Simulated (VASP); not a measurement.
# BiSb in VASP: further runs

Runs on BiSb. Level: PBE+D3(BJ). Tasks: single point.

Everything below comes from runs of VASP 6.6.1. Logs are shortened: lines on timing, memory, paths and dates and some standing lists are left out, and cuts for length are marked.

## (1) The cell of the first run

The cell holds a slab with vacuum, 2 atoms: a = 4.190 Å, b = 4.190 Å, c = 28.000 Å, α = 90.00°, β = 90.00°, γ = 120.00°.

## (2) Single point, PBE+D3(BJ)

Input file INCAR:

```
SYSTEM = BiSb
ALGO = Normal ; DIPOL = 0.5 0.5 0.500
EDIFF = 1E-6 ; ENCUT = 400
GGA = PE ; GGA_COMPAT = .FALSE.
IDIPOL = 3 ; ISIF = 2
ISMEAR = 0 ; IVDW = 12
LASPH = .TRUE. ; LCHARG = .TRUE.
LDIPOL = .TRUE. ; LELF = .TRUE.
LREAL = .FALSE. ; LVACPOTAV = .TRUE.
LVHAR = .TRUE. ; LWAVE = .FALSE.
NBANDS = 17 ; NELM = 120
NELMDL = -8 ; PREC = Accurate
SIGMA = 0.02
```

Input file KPOINTS:

```
k-points
0
G
  9 9 1
  0 0 0
```

Input file POSCAR:

```
BiSb
1.0
    4.1904253453      0.0000000000      0.0000000000
   -2.0952126727      3.6290148017      0.0000000000
    0.0000000000      0.0000000000     28.0000000000
Sb Bi
1 1
Direct
    0.3333333333      0.6666666667      0.5302065754
    0.6666666667      0.3333333333      0.4697934246
```

Potentials or basis: VASP PAW PBE potentials, release 64 (Sb, Bi_d).

Started as:

```console
> cat potpaw_PBE.64/Sb/POTCAR potpaw_PBE.64/Bi_d/POTCAR > POTCAR
> mpirun -np 1 vasp_std > vasp.out
```

OUTCAR:

```text
SYSTEM = BiSb
   EDIFF = 1E-6
   ENCUT = 400
   GGA = PE
   ISIF = 2
   ISMEAR = 0
   IVDW = 12
   LASPH = .TRUE.
   LREAL = .FALSE.
   NELM = 120
   NELMDL = -8
   PREC = Accurate
 IVDW          = 12

 ion  position               nearest neighbor table
   1  0.333  0.667  0.530-   2 2.95   2 2.95   2 2.95
   2  0.667  0.333  0.470-   1 2.95   1 2.95   1 2.95

  LATTYP: Found a hexagonal cell.
 ALAT       =     4.1904253453
 C/A-ratio  =     6.6818992567

  Lattice vectors:

 A1 = (   4.1904253453,   0.0000000000,   0.0000000000)
 A2 = (  -2.0952126727,   3.6290148017,   0.0000000000)
 A3 = (   0.0000000000,   0.0000000000,  28.0000000000)

Analysis of symmetry for initial positions (statically):
=====================================================================
 Subroutine PRICEL returns:
 Original cell was already a primitive cell.

 Routine SETGRP: Setting up the symmetry group for a
 hexagonal supercell.

 Subroutine GETGRP returns: Found  6 space group operations
 (whereof  6 operations were pure point group operations)
 out of a pool of 24 trial point group operations.

The static configuration has the point symmetry C_3v.

Analysis of symmetry for dynamics (positions and initial velocities):
=====================================================================
 Subroutine PRICEL returns:
 Original cell was already a primitive cell.

 Routine SETGRP: Setting up the symmetry group for a
 hexagonal supercell.

 Subroutine GETGRP returns: Found  6 space group operations
 (whereof  6 operations were pure point group operations)
 out of a pool of 24 trial point group operations.

The dynamic configuration has the point symmetry C_3v.

 Subroutine INISYM returns: Found  6 space group operations
 (whereof  6 operations are pure point group operations),
 and found     1 'primitive' translations

----------------------------------------------------------------------------------------

                                     Primitive cell

  volume of cell :     425.7992

  direct lattice vectors                    reciprocal lattice vectors
     4.190425345  0.000000000  0.000000000     0.238639259  0.137778441  0.000000000
    -2.095212673  3.629014802  0.000000000     0.000000000  0.275556881  0.000000000
     0.000000000  0.000000000 28.000000000     0.000000000  0.000000000  0.035714286

  length of vectors
     4.190425345  4.190425345 28.000000000     0.275556881  0.275556881  0.035714286

  position of ions in fractional coordinates (direct lattice)
     0.333333333  0.666666667  0.530206575
     0.666666667  0.333333333  0.469793425

  ion indices of the primitive-cell ions
   primitive index   ion index
                 1           1
                 2           2

----------------------------------------------------------------------------------------

 KPOINTS: k-points

Automatic generation of k-mesh.
 Grid dimensions read from file:
 generate k-points for:    9    9    1

 Generating k-lattice:

  Cartesian coordinates                     Fractional coordinates (reciprocal lattice)
     0.026515473  0.015308716  0.000000000     0.111111111 -0.000000000  0.000000000
     0.000000000  0.030617431  0.000000000     0.000000000  0.111111111  0.000000000
     0.000000000  0.000000000  0.035714286     0.000000000  0.000000000  1.000000000

  Length of vectors
     0.030617431  0.030617431  0.035714286

  Shift w.r.t. Gamma in fractional coordinates (k-lattice)
     0.000000000  0.000000000  0.000000000

 Subroutine IBZKPT returns following result:
 ===========================================

 Found     12 irreducible k-points:

 Following reciprocal coordinates:
            Coordinates               Weight
  0.000000  0.000000  0.000000      1.000000
  0.111111  0.000000  0.000000      6.000000
  0.222222  0.000000  0.000000      6.000000
  0.333333  0.000000  0.000000      6.000000
  0.444444  0.000000  0.000000      6.000000
  0.111111  0.111111  0.000000      6.000000
  0.222222  0.111111  0.000000     12.000000
  0.333333  0.111111  0.000000     12.000000
  0.444444  0.111111  0.000000      6.000000
  0.222222  0.222222  0.000000      6.000000
  0.333333  0.222222  0.000000     12.000000
  0.333333  0.333333  0.000000      2.000000
   k-points           NKPTS =     12   k-points in BZ     NKDIM =     12   number of bands    NBANDS=     17
   number of dos      NEDOS =    301   number of ions     NIONS =      2
   total plane-waves  NPLWV = 150528
   dimension x,y,z NGX =    28 NGY =   28 NGZ =  192
   dimension x,y,z NGXF=    56 NGYF=   56 NGZF=  384
   ions per type =               1   1
   NGX,Y,Z   is equivalent  to a cutoff of  11.11, 11.11, 11.40 a.u.
   NGXF,Y,Z  is equivalent  to a cutoff of  22.22, 22.22, 22.80 a.u.
 SYSTEM =  BiSb
   PREC   = accura    normal or accurate (medium, high low for compatibility)
   ISTART =      0    job   : 0-new  1-cont  2-samecut
   ICHARG =      2    charge: 1-file 2-atom 10-const
   ISPIN  =      1    spin polarized calculation?
   LNONCOLLINEAR =      F non collinear calculations
   LSORBIT =      F    spin-orbit coupling
   LASPH  =      T    aspherical Exc in radial PAW
   ENCUT  =  400.0 eV  29.40 Ry    5.42 a.u.   6.83  6.83 45.66*2*pi/ulx,y,z
   NELM   =    120;   NELMIN=  2; NELMDL= -8     # of ELM steps
   EDIFF  = 0.1E-05   stopping-criterion for ELM
   LREAL  =      F    real-space projection
   EDIFFG = 0.1E-04   stopping-criterion for IOM
   NSW    =      0    number of steps for IOM
   IBRION =     -1    ionic relax: 0-MD 1-quasi-New 2-CG
   NFREE  =      0    steps in history (QN), initial steepest desc. (CG)
   ISIF   =      2    stress and relaxation
   ISYM   =      2    0-nonsym 1-usesym 2-fastsym
   POTIM  = 0.5000    time-step for ionic-motion
   TEBEG  =    0.0;   TEEND  =   0.0 temperature during run
   PSTRESS=    0.0 pullay stress
   NELECT =      20.0000    total number of electrons
   NUPDOWN=      -1.0000    fix difference up-down
   EMIN   =  10.00;   EMAX   =-10.00  energy-range for DOS
   EFERMI =   0.00;   METHOD = LEGACY
   ISMEAR =     0;   SIGMA  =   0.02  broadening in eV -4-tet -1-fermi 0-gaus
   EFERMI_NEDOS =   21; number of points for ismear=-14 and -15
   IALGO  =     38    algorithm
   IMIX   =      4    mixing-type and parameters
     AMIX     =   0.40;   BMIX     =  1.00
     AMIX_MAG =   1.60;   BMIX_MAG =  1.00
  volume/ion in A,a.u.               =     212.90      1436.72
  Fermi-wavevector in a.u.,A,eV,Ry     =   0.590677  1.116217  4.747059  0.348899
  Thomas-Fermi vector in A             =   1.638811
   LORBIT       =      0    0 simple, 1 ext, 2 COOP (PROOUT), +10 PAW based schemes
   GGA     = PE    functional components
   LHFCALC =     F    Hartree Fock is set to
   AEXX    =    0.0000 exact exchange contribution
   IVDW    =    12    specifies the selected vdW correction
   LEPSILON=     F    determine dielectric tensor
   LRPA    =     F    only Hartree local field effects (RPA)
 non-spin polarized calculation
 Gauss-broadening in eV      SIGMA  =   0.02
  energy-cutoff  :      400.00
  volume of cell :      425.80
 maximum number of plane-waves:      7779
 NGX is ok and might be reduce to    28
   NGX = 13   NGY = 13   NGZ = 91

 dipolmoment           0.000000      0.000000     -0.000002 electrons x Angstroem

 number of electron      20.0000010 magnetization

 dipolmoment           0.000000      0.000000      0.048351 electrons x Angstroem

 Free energy of the ion-electron system (eV)
  ---------------------------------------------------
  ext. energy  EPLUGINS =         0.00000000
  ---------------------------------------------------
  free energy    TOTEN  =        -7.80753309 eV

  energy without entropy =       -7.80753309  energy(sigma->0) =       -7.80753309

 E-fermi :  -2.6152     XC(G=0):  -1.9770

 val. band max:       -2.7460643123   @ k =   0.0000   0.0000   0.0000
 cond. band min:      -1.7504940531   @ k =   0.0000   0.0000   0.0000
 fundamental gap:      0.9955702592
 Fermi energy:        -2.6152142165

 k-point     1 :       0.0000    0.0000    0.0000
  band No.  band energies     occupation
      1     -25.2028      2.00000
      2     -25.2028      2.00000
      3     -25.1603      2.00000
      4     -25.1603      2.00000
      5     -25.1526      2.00000
      6     -14.8451      2.00000
[... 9 lines left out ...]
     16       1.6841      0.00000
     17       2.1665      0.00000

 k-point     2 :       0.1111    0.0000    0.0000
  band No.  band energies     occupation
      1     -25.2036      2.00000
      2     -25.2002      2.00000
      3     -25.1618      2.00000
      4     -25.1605      2.00000
      5     -25.1510      2.00000
      6     -14.7278      2.00000
[... 9 lines left out ...]
     16       1.8382      0.00000
     17       2.3108      0.00000

 k-point     3 :       0.2222    0.0000    0.0000
  band No.  band energies     occupation
      1     -25.2061      2.00000
      2     -25.1938      2.00000
      3     -25.1654      2.00000
      4     -25.1607      2.00000
      5     -25.1468      2.00000
      6     -14.3897      2.00000
[... 9 lines left out ...]
     16       2.2527      0.00000
     17       2.7005      0.00000

 k-point     4 :       0.3333    0.0000    0.0000
  band No.  band energies     occupation
      1     -25.2093      2.00000
      2     -25.1870      2.00000
      3     -25.1692      2.00000
      4     -25.1605      2.00000
      5     -25.1419      2.00000
      6     -13.8888      2.00000
[... 9 lines left out ...]
     16       2.8270      0.00000
     17       3.3028      0.00000
[... 103 lines left out ...]
      1     -25.2060      2.00000
      2     -25.1887      2.00000
      3     -25.1685      2.00000
      4     -25.1623      2.00000
      5     -25.1402      2.00000
      6     -13.6148      2.00000
[... 9 lines left out ...]
     16       3.2455      0.00000
     17       3.5923      0.00000

 k-point    11 :       0.3333    0.2222    0.0000
  band No.  band energies     occupation
      1     -25.2054      2.00000
      2     -25.1878      2.00000
      3     -25.1688      2.00000
      4     -25.1630      2.00000
      5     -25.1384      2.00000
      6     -13.1896      2.00000
[... 9 lines left out ...]
     16       3.9375      0.00000
     17       4.2070      0.00000

 k-point    12 :       0.3333    0.3333    0.0000
  band No.  band energies     occupation
      1     -25.2028      2.00000
      2     -25.1896      2.00000
      3     -25.1665      2.00000
      4     -25.1656      2.00000
      5     -25.1381      2.00000
      6     -13.0075      2.00000
[... 9 lines left out ...]
     16       4.1936      0.00000
     17       4.6153      0.00000

------------------------ aborting loop because EDIFF is reached ----------------------------------------

 Edisp (eV)   -0.45753

 E8    (eV) :    -0.2347

  FORCE on cell =-STRESS in cart. coord.  units (eV):
  Direction    XX          YY          ZZ          XY          YZ          ZX
  --------------------------------------------------------------------------------------
  -------------------------------------------------------------------------------------
  Total      -0.09414    -0.09414     0.07264     0.00000     0.00000    -0.00000
  in kB      -0.35424    -0.35424     0.27332     0.00000     0.00000    -0.00000
  external pressure =       -0.15 kB  Pullay stress =        0.00 kB

 VOLUME and BASIS-vectors are now :
 -----------------------------------------------------------------------------
  energy-cutoff  :      400.00
  volume of cell :      425.80
      direct lattice vectors                 reciprocal lattice vectors
     4.190425345  0.000000000  0.000000000     0.238639259  0.137778441  0.000000000
    -2.095212673  3.629014802  0.000000000     0.000000000  0.275556881  0.000000000
     0.000000000  0.000000000 28.000000000     0.000000000  0.000000000  0.035714286

 POSITION                                       TOTAL-FORCE (eV/Angst)
 -----------------------------------------------------------------------------------
     -0.00000      2.41934     14.84578        -0.000000      0.000000      0.058686
      2.09521      1.20967     13.15422         0.000000     -0.000000     -0.058686
 -----------------------------------------------------------------------------------
    total drift:                                0.000000      0.000000      0.000843

  FREE ENERGIE OF THE ION-ELECTRON SYSTEM (eV)
  ---------------------------------------------------
  free  energy   TOTEN  =        -8.2650597952 eV

  energy  without entropy=       -8.2650597952  energy(sigma->0) =       -8.26505980

 vacuum level on the upper side and lower side of the slab         1.954         1.378
```

Wall time 2.5 min (1 thread of Intel Xeon (Emerald Rapids), shared host); peak memory 0.38 GiB.

Results:

| Property | Result |
| --- | --- |
| Free energy | -8.2651 eV |
| Largest force | 0.059 eV/Å |
| Band gap on the k mesh | 1.00 eV |
| Dispersion energy per atom | -0.229 eV |

Forces on the atoms (eV/Å):
```
Sb   0.000  0.000  0.059
Bi   0.000  0.000 -0.059
```

Levels at points of the mesh, in eV from the valence-band top:
```
           k point  band 7  band 8  band 9  band 10  band 11  band 12  band 13  band 14
(0.00, 0.00, 0.00)   -7.28   -0.81    0.00     0.00     1.00     2.69     2.69     3.77
```

Caveat: spin-orbit coupling is left out, which moves the levels of the heavy elements.

## (3) Single point, PBE+D3(BJ) (biaxial strain -0.020, then relaxed in part)

Input file INCAR:

```
SYSTEM = BiSb
ALGO = Normal
DIPOL = 0.5 0.5 0.500
EDIFF = 1E-6
ENCUT = 400
GGA = PE
GGA_COMPAT = .False.
IDIPOL = 3
ISIF = 2
ISMEAR = 0
IVDW = 12
LASPH = .True.
LCHARG = .False.
LDIPOL = .True.
LREAL = .False.
LWAVE = .False.
NBANDS = 17
NELM = 120
NELMDL = -8
PREC = Accurate
SIGMA = 0.02
```

Input file KPOINTS:

```
k-points
0
Gamma
  9 9 1
  0 0 0
```

Input file POSCAR:

```
BiSb
1.0
    4.0970368830      0.0000000000      0.0000000000
   -2.0485184415      3.5481380209      0.0000000000
    0.0000000000      0.0000000000     28.0000000000
Sb Bi
1 1
Direct
    0.3333333333      0.6666666667      0.5309111770
    0.6666666667      0.3333333333      0.4690888230
```

Potentials or basis: VASP PAW PBE potentials, release 64 (Sb, Bi_d).

Started as:

```console
> cat potpaw_PBE.64/Sb/POTCAR potpaw_PBE.64/Bi_d/POTCAR > POTCAR
> mpirun -np 1 vasp_std > vasp.out
```

It took 75 s on 1 thread of Intel Xeon (Emerald Rapids), shared host; peak memory 0.38 GiB.

The run converged. Its results:

```yaml
Free_energy: -8.2527 eV
Largest_force: 0.034 eV/Å
Band_gap_on_the_k_mesh: 0.77 eV (least direct gap 1.04 eV)
Dispersion_energy_per_atom: -0.239 eV
```

Forces on the atoms (eV/Å):
```
Sb   0.000  0.000  0.034
Bi   0.000  0.000 -0.034
```

Levels at points of the mesh, in eV from the valence-band top:
| k point | band 6 | band 7 | band 8 | band 9 | band 10 | band 11 | band 12 | band 13 | band 14 | band 15 |
| --- | --- | --- | --- | --- | --- | --- | --- | --- | --- | --- |
| (0.00, 0.00, 0.00) | -12.52 | -7.63 | -1.27 | 0.00 | 0.00 | 1.04 | 2.65 | 2.65 | 3.50 | 3.98 |

Caveat: the cell differs from its parent crystal (biaxial strain -0.020, then relaxed in part); spin-orbit coupling is left out, which moves the levels of the heavy elements.
